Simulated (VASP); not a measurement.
# H10SO4 in VASP: notebook

H10SO4 is run at these levels: PBE; tasks: single point.

Program: VASP 6.6.1. These are calculated values, not measurements. Logs are shortened: lines on timing, memory, paths and dates and some standing lists are left out, and cuts for length are marked.

## Step 1: The cell of the first run

The cell holds an amorphous packing of atoms, 15 atoms: a = 5.451 Å, b = 5.451 Å, c = 5.451 Å, α = 90.00°, β = 90.00°, γ = 90.00°.

## Step 2: Single point, PBE

Input file INCAR:

```
SYSTEM = H10SO4
PREC = Accurate
ENCUT = 520
EDIFF = 1E-7
ISMEAR = -1
SIGMA = 0.05
LREAL = Auto
LASPH = .True.
NELM = 100
ALGO = Normal
ISIF = 2
LWAVE = .False.
LCHARG = .False.
GGA = PE
NBANDS = 33
```

Input file KPOINTS:

```
Automatic mesh
0
Gamma
  1 1 1
  0 0 0
```

Input file POSCAR:

```
H10SO4
1.0
    5.4513620000      0.0000000000      0.0000000000
    0.0000000000      5.4513620000      0.0000000000
    0.0000000000      0.0000000000      5.4513620000
O H S
4 10 1
Direct
    0.7599935576      0.3763279709      0.7355776410
    0.1894388962      0.0734862223     -0.0062186294
    0.7683951277      0.8142552265      0.1638673051
    0.5112116935      0.8706814921      0.6511033389
    0.9083784933      0.4048529523      0.6324291067
    0.7414844217      0.1997482464      0.7615161129
    0.3133161951      0.1730760129      0.0654148450
    0.2882032050     -0.0263236967     -0.1232352575
    0.7531695749      0.6891121888      0.0366880791
    0.8601703574      0.9567517255      0.0890052798
    0.5498809288      0.9679415896      0.5106613723
    0.6237707201      0.7284601536      0.6102328189
    0.2636405361      0.6678331030      0.5008106231
    0.0242691643      0.5958510919      0.2496440339
    0.2192112723      0.4768166194      0.3646795058
```

Potentials or basis: VASP PAW PBE potentials, release 64 (O, H, S).

On the command line:

```bash
cat potpaw_PBE.64/O/POTCAR potpaw_PBE.64/H/POTCAR potpaw_PBE.64/S/POTCAR > POTCAR
mpirun -np 1 vasp_gam > vasp.out
```

OUTCAR:

```text
SYSTEM = H10SO4
   PREC = Accurate
   ENCUT = 520
   EDIFF = 1E-7
   ISMEAR = -1
   LREAL = Auto
   LASPH = .True.
   NELM = 100
   ISIF = 2
   GGA = PE

 ion  position               nearest neighbor table
   1  0.760  0.376  0.736-   6 0.98   5 1.00
   2  0.189  0.073  0.994-   7 0.95   8 1.00
   3  0.768  0.814  0.164-   9 0.98  10 1.01
   4  0.511  0.871  0.651-  11 0.95  12 1.01
   5  0.908  0.405  0.632-   1 1.00
   6  0.741  0.200  0.762-   1 0.98
   7  0.313  0.173  0.065-   2 0.95
   8  0.288  0.974  0.877-   2 1.00
   9  0.753  0.689  0.037-   3 0.98
  10  0.860  0.957  0.089-   3 1.01
  11  0.550  0.968  0.511-   4 0.95
  12  0.624  0.728  0.610-   4 1.01
  13  0.264  0.668  0.501-  15 1.30
  14  0.024  0.596  0.250-  15 1.39
  15  0.219  0.477  0.365-  13 1.30  14 1.39

  LATTYP: Found a simple cubic cell.
 ALAT       =     5.4513620000

  Lattice vectors:

 A1 = (   5.4513620000,   0.0000000000,   0.0000000000)
 A2 = (   0.0000000000,   5.4513620000,   0.0000000000)
 A3 = (   0.0000000000,   0.0000000000,   5.4513620000)

Analysis of symmetry for initial positions (statically):
=====================================================================
 Subroutine PRICEL returns:
 Original cell was already a primitive cell.

 Routine SETGRP: Setting up the symmetry group for a
 simple cubic supercell.

 Subroutine GETGRP returns: Found  1 space group operations
 (whereof  1 operations were pure point group operations)
 out of a pool of 48 trial point group operations.

The static configuration has the point symmetry C_1 .

Analysis of symmetry for dynamics (positions and initial velocities):
=====================================================================
 Subroutine PRICEL returns:
 Original cell was already a primitive cell.

 Routine SETGRP: Setting up the symmetry group for a
 simple cubic supercell.

 Subroutine GETGRP returns: Found  1 space group operations
 (whereof  1 operations were pure point group operations)
 out of a pool of 48 trial point group operations.

The dynamic configuration has the point symmetry C_1 .

 Subroutine INISYM returns: Found  1 space group operations
 (whereof  1 operations are pure point group operations),
 and found     1 'primitive' translations

----------------------------------------------------------------------------------------

                                     Primitive cell

  volume of cell :     162.0000

  direct lattice vectors                    reciprocal lattice vectors
     5.451362000  0.000000000  0.000000000     0.183440395  0.000000000  0.000000000
     0.000000000  5.451362000  0.000000000     0.000000000  0.183440395  0.000000000
     0.000000000  0.000000000  5.451362000     0.000000000  0.000000000  0.183440395

  length of vectors
     5.451362000  5.451362000  5.451362000     0.183440395  0.183440395  0.183440395

  position of ions in fractional coordinates (direct lattice)
     0.759993558  0.376327971  0.735577641
     0.189438896  0.073486222  0.993781371
     0.768395128  0.814255227  0.163867305
     0.511211694  0.870681492  0.651103339
     0.908378493  0.404852952  0.632429107
     0.741484422  0.199748246  0.761516113
     0.313316195  0.173076013  0.065414845
     0.288203205  0.973676303  0.876764743
     0.753169575  0.689112189  0.036688079
     0.860170357  0.956751725  0.089005280
     0.549880929  0.967941590  0.510661372
     0.623770720  0.728460154  0.610232819
     0.263640536  0.667833103  0.500810623
     0.024269164  0.595851092  0.249644034
     0.219211272  0.476816619  0.364679506

  ion indices of the primitive-cell ions
   primitive index   ion index
                 1           1
                 2           2
                 3           3
                 4           4
                 5           5
                 6           6
                 7           7
                 8           8
                 9           9
                10          10
                11          11
                12          12
                13          13
                14          14
                15          15

----------------------------------------------------------------------------------------

 KPOINTS: Automatic mesh

Automatic generation of k-mesh.
 Grid dimensions read from file:
 generate k-points for:    1    1    1

 Generating k-lattice:

  Cartesian coordinates                     Fractional coordinates (reciprocal lattice)
     0.183440395  0.000000000  0.000000000     1.000000000  0.000000000  0.000000000
     0.000000000  0.183440395  0.000000000     0.000000000  1.000000000  0.000000000
     0.000000000  0.000000000  0.183440395     0.000000000  0.000000000  1.000000000

  Length of vectors
     0.183440395  0.183440395  0.183440395

  Shift w.r.t. Gamma in fractional coordinates (k-lattice)
     0.000000000  0.000000000  0.000000000

 Subroutine IBZKPT returns following result:
 ===========================================

 Found      1 irreducible k-points:

 Following reciprocal coordinates:
            Coordinates               Weight
  0.000000  0.000000  0.000000      1.000000
   k-points           NKPTS =      1   k-points in BZ     NKDIM =      1   number of bands    NBANDS=     33
   number of dos      NEDOS =    301   number of ions     NIONS =     15
   total plane-waves  NPLWV =  74088
   dimension x,y,z NGX =    42 NGY =   42 NGZ =   42
   dimension x,y,z NGXF=    84 NGYF=   84 NGZF=   84
   ions per type =               4  10   1
   NGX,Y,Z   is equivalent  to a cutoff of  12.81, 12.81, 12.81 a.u.
   NGXF,Y,Z  is equivalent  to a cutoff of  25.62, 25.62, 25.62 a.u.
 SYSTEM =  H10SO4
   PREC   = accura    normal or accurate (medium, high low for compatibility)
   ISTART =      0    job   : 0-new  1-cont  2-samecut
   ICHARG =      2    charge: 1-file 2-atom 10-const
   ISPIN  =      1    spin polarized calculation?
   LNONCOLLINEAR =      F non collinear calculations
   LSORBIT =      F    spin-orbit coupling
   LASPH  =      T    aspherical Exc in radial PAW
   ENCUT  =  520.0 eV  38.22 Ry    6.18 a.u.  10.14 10.14 10.14*2*pi/ulx,y,z
   NELM   =    100;   NELMIN=  2; NELMDL= -5     # of ELM steps
   EDIFF  = 0.1E-06   stopping-criterion for ELM
   LREAL  =      T    real-space projection
   EDIFFG = 0.1E-05   stopping-criterion for IOM
   NSW    =      0    number of steps for IOM
   IBRION =     -1    ionic relax: 0-MD 1-quasi-New 2-CG
   NFREE  =      0    steps in history (QN), initial steepest desc. (CG)
   ISIF   =      2    stress and relaxation
   ISYM   =      2    0-nonsym 1-usesym 2-fastsym
   POTIM  = 0.5000    time-step for ionic-motion
   TEBEG  =    0.0;   TEEND  =   0.0 temperature during run
   PSTRESS=    0.0 pullay stress
   NELECT =      40.0000    total number of electrons
   NUPDOWN=      -1.0000    fix difference up-down
   EMIN   =  10.00;   EMAX   =-10.00  energy-range for DOS
   EFERMI =   0.00;   METHOD = LEGACY
   ISMEAR =    -1;   SIGMA  =   0.05  broadening in eV -4-tet -1-fermi 0-gaus
   EFERMI_NEDOS =   21; number of points for ismear=-14 and -15
   IALGO  =     38    algorithm
   IMIX   =      4    mixing-type and parameters
     AMIX     =   0.40;   BMIX     =  1.00
     AMIX_MAG =   1.60;   BMIX_MAG =  1.00
  volume/ion in A,a.u.               =      10.80        72.88
  Fermi-wavevector in a.u.,A,eV,Ry     =   1.027046  1.940835 14.351739  1.054823
  Thomas-Fermi vector in A             =   2.160970
   LORBIT       =      0    0 simple, 1 ext, 2 COOP (PROOUT), +10 PAW based schemes
   GGA     = PE    functional components
[... 5 lines left out ...]
 non-spin polarized calculation
  energy-cutoff  :      520.00
  volume of cell :      162.00
 maximum number of plane-waves:      2193
 NGX is ok and might be reduce to    42
   NGX = 21   NGY = 21   NGZ = 21

 number of electron      40.0000002 magnetization

 Free energy of the ion-electron system (eV)
  ---------------------------------------------------
  ext. energy  EPLUGINS =         0.00000000
  ---------------------------------------------------
  free energy    TOTEN  =       -68.78317825 eV

  energy without entropy =      -68.78317825  energy(sigma->0) =      -68.78317825

 E-fermi :  -1.0669     XC(G=0):  -6.9936

 val. band max:       -2.2723607042   @ k =   0.0000   0.0000   0.0000
 cond. band min:       1.5112424674   @ k =   0.0000   0.0000   0.0000
 fundamental gap:      3.7836031716
 Fermi energy:        -1.0669459728

 k-point     1 :       0.0000    0.0000    0.0000
  band No.  band energies     occupation
      1     -22.3731      2.00000
      2     -21.4848      2.00000
      3     -21.2375      2.00000
      4     -21.2324      2.00000
      5     -14.3823      2.00000
      6      -9.8574      2.00000
[... 24 lines left out ...]
     31       7.7719      0.00000
     32       8.7572      0.00000
 [bands above 32 left out]

------------------------ aborting loop because EDIFF is reached ----------------------------------------

  FORCE on cell =-STRESS in cart. coord.  units (eV):
  Direction    XX          YY          ZZ          XY          YZ          ZX
  --------------------------------------------------------------------------------------
  -------------------------------------------------------------------------------------
  Total        0.2968349      1.0126649      2.9011193      1.3971983      1.2407047      2.1216044
  in kB        2.9356921     10.0152379     28.6920183     13.8182666     12.2705472     20.9826301
  external PRESSURE =      13.8809828 kB  Pullay stress =       0.0000000 kB

 VOLUME and BASIS-vectors are now :
 -----------------------------------------------------------------------------
  energy-cutoff  :      520.00
  volume of cell :      162.00
      direct lattice vectors                 reciprocal lattice vectors
     5.451362000  0.000000000  0.000000000     0.183440395  0.000000000  0.000000000
     0.000000000  5.451362000  0.000000000     0.000000000  0.183440395  0.000000000
     0.000000000  0.000000000  5.451362000     0.000000000  0.000000000  0.183440395

 POSITION                                       TOTAL-FORCE (eV/Angst)
 -----------------------------------------------------------------------------------
      4.14300      2.05150      4.00990        -0.001372      0.528475     -0.102087
      1.03270      0.40060      5.41746        -0.289188     -1.108506     -1.031619
      4.18880      4.43880      0.89330         0.357078      0.866638     -0.292963
      2.78680      4.74640      3.54940         1.373253     -1.290731      0.159113
      4.95190      2.20700      3.44760        -0.089238     -0.580677      0.261805
      4.04210      1.08890      4.15130         0.223406      0.325485     -0.193053
      1.70800      0.94350      0.35660         0.561030      0.888439      0.668258
      1.57110      5.30786      4.77956        -0.431946      0.211727      0.333604
      4.10580      3.75660      0.20000        -0.189138      0.170022     -0.195476
      4.68910      5.21560      0.48520        -0.075742     -1.265344      0.464023
      2.99760      5.27660      2.78380        -0.237163      0.958131     -1.019093
      3.40040      3.97110      3.32660        -1.053442      0.468628      0.807538
      1.43720      3.64060      2.73010         0.372863      1.009909      0.646892
      0.13230      3.24820      1.36090         0.645740     -0.207714      0.343713
      1.19500      2.59930      1.98800        -1.166142     -0.974482     -0.850656
 -----------------------------------------------------------------------------------
    total drift:                                0.002301     -0.002719     -0.001621

  FREE ENERGIE OF THE ION-ELECTRON SYSTEM (eV)
  ---------------------------------------------------
  free  energy   TOTEN  =       -68.7831782458 eV

  energy  without entropy=      -68.7831782457  energy(sigma->0) =      -68.78317825
```

Run time: 11 s. Hardware: 1 thread of AMD EPYC 9R45 (Zen 5), shared host; peak memory 0.2 GiB.

What came out:

```
Free energy            : -68.7832 eV
Pressure               : 1.4 GPa
Largest force          : 1.891 eV/Å
Band gap on the k mesh : 3.78 eV
```

Forces on the atoms (eV/Å):
```
O   -0.001  0.528 -0.102
O   -0.289 -1.109 -1.032
O    0.357  0.867 -0.293
O    1.373 -1.291  0.159
H   -0.089 -0.581  0.262
H    0.223  0.325 -0.193
H    0.561  0.888  0.668
H   -0.432  0.212  0.334
H   -0.189  0.170 -0.195
H   -0.076 -1.265  0.464
H   -0.237  0.958 -1.019
H   -1.053  0.469  0.808
H    0.373  1.010  0.647
H    0.646 -0.208  0.344
S   -1.166 -0.974 -0.851
```

Levels at points of the mesh, in eV from the valence-band top:
| k point | band 16 | band 17 | band 18 | band 19 | band 20 | band 21 | band 22 | band 23 | band 24 | band 25 |
| --- | --- | --- | --- | --- | --- | --- | --- | --- | --- | --- |
| (0.00, 0.00, 0.00) | -1.76 | -1.39 | -1.09 | -0.95 | 0.00 | 3.78 | 6.23 | 7.54 | 7.63 | 7.84 |

Caveat: the k points lie up to 1.15 Å⁻¹ apart.

## Step 3: Single point, PBE

Input file INCAR:

```
PREC = Accurate
ENCUT = 520
EDIFF = 1E-7
ISMEAR = -1
SIGMA = 0.05
LREAL = Auto
LASPH = T
NELM = 60
ALGO = Normal
ISIF = 2
LWAVE = F
LCHARG = F
GGA = PE
NBANDS = 33
```

Input file KPOINTS:

```
Automatic mesh
0
Gamma
  1 1 1
```

Input file POSCAR:

```
H10SO4
1.0
    5.4513620000      0.0000000000      0.0000000000
    0.0000000000      5.4513620000      0.0000000000
    0.0000000000      0.0000000000      5.4513620000
O H S
4 10 1
Direct
    0.7451532296      0.4124290407      0.7365865631
    0.1982807232      0.0624064225     -0.0217376868
    0.7572969838      0.8287653618      0.1421296182
    0.5822214705      0.8658386656      0.6051882080
    0.9195133253      0.3998083415      0.6936981987
    0.6722723606      0.2592196225      0.6755375996
    0.2701710141      0.1754790821      0.0891336881
    0.3306513125     -0.0285983576     -0.0957558863
    0.7363664347      0.6704746447      0.0719820111
    0.8812843469      0.9306665013      0.0404852952
    0.6349972722      0.9032238182      0.4414309672
    0.6191296781      0.6937165428      0.6610091203
    0.3522422470      0.6347587997      0.4343868560
    0.0300475367      0.6457101913      0.3238089857
    0.1885216942      0.4617928510      0.4055867139
```

Potentials or basis: VASP PAW PBE potentials, release 64 (O, H, S).

On the command line:

```bash
cat potpaw_PBE.64/O/POTCAR potpaw_PBE.64/H/POTCAR potpaw_PBE.64/S/POTCAR > POTCAR
mpirun -np 1 vasp_gam > vasp.out
```

It took 10 s on 1 thread of AMD EPYC 9R45 (Zen 5), shared host; peak memory 0.2 GiB.

Results (log left out):

* Free energy: -68.9413 eV
* Pressure: 2.1 GPa
* Largest force: 2.589 eV/Å
* Band gap on the k mesh: 4.31 eV

Forces on the atoms (eV/Å):
```
O   -0.551 -0.319  0.284
O   -1.153 -0.730 -0.777
O    1.433  2.148 -0.184
O   -1.218  0.087  1.608
H    0.300  0.079 -0.134
H    0.109  0.126  0.403
H    0.458  0.989  0.979
H    0.450 -0.198 -0.411
H    0.025 -0.899 -0.898
H   -0.899 -1.338  0.938
H    0.490 -0.667 -0.884
H    0.461  0.788 -0.847
H    0.979  0.774  0.354
H    0.219 -0.748  0.123
S   -1.106 -0.094 -0.555
```

Stress tensor (GPa, compression positive):
```
2.05 0.84 0.48
0.84 0.44 2.78
0.48 2.78 3.89
```

Levels at points of the mesh, in eV from the valence-band top:
```tsv
k point	band 16	band 17	band 18	band 19	band 20	band 21	band 22	band 23	band 24	band 25
(0.00, 0.00, 0.00)	-1.22	-1.06	-0.95	-0.68	0.00	4.31	6.20	7.19	7.50	9.07
```

Caveat: the k points lie up to 1.15 Å⁻¹ apart.

[end of part 1 of 2]
